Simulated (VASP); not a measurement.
A run of VASP 6.6.1:

INCAR

```
SYSTEM = Sn2Pb
PREC = Accurate ; ENCUT = 500
EDIFF = 1E-6 ; ISMEAR = 0
SIGMA = 0.2 ; LREAL = .FALSE.
LASPH = .TRUE. ; NELM = 120
ALGO = Normal ; ISIF = 2
LWAVE = .FALSE. ; LCHARG = .FALSE.
GGA = PE ; NBANDS = 28
GGA_COMPAT = .FALSE.
```

File KPOINTS:

```
Automatic mesh
0
G
  5 5 3
  0 0 0
```

File POSCAR:

```
Sn2Pb
1.0
    2.5171015976     -2.5164147081      0.0000000000
    2.5171015976      2.5164147081      0.0000000000
    0.0000000000      0.0000000000      7.4907611293
Sn Pb
2 1
Direct
    0.5000000000      0.5000000000      0.2964648499
    0.5000000000      0.5000000000      0.7035351501
    0.0000000000      0.0000000000      0.0000000000
```

Potentials or basis: VASP PAW PBE potentials, release 64 (Sn_d, Pb_d).

Launch:

```console
$ cat potpaw_PBE.64/Sn_d/POTCAR potpaw_PBE.64/Pb_d/POTCAR > POTCAR
$ mpirun -np 1 vasp_std > vasp.out
```

Hardware: 1 thread of Intel Xeon 8481C (shared host).

**Question.** Estimate the wall time of this run.

**Answer.** Wall time 42 s on 1 thread of Intel Xeon 8481C (shared host), peak memory 0.21 GiB. Counts: scf iterations 12, k points 18.
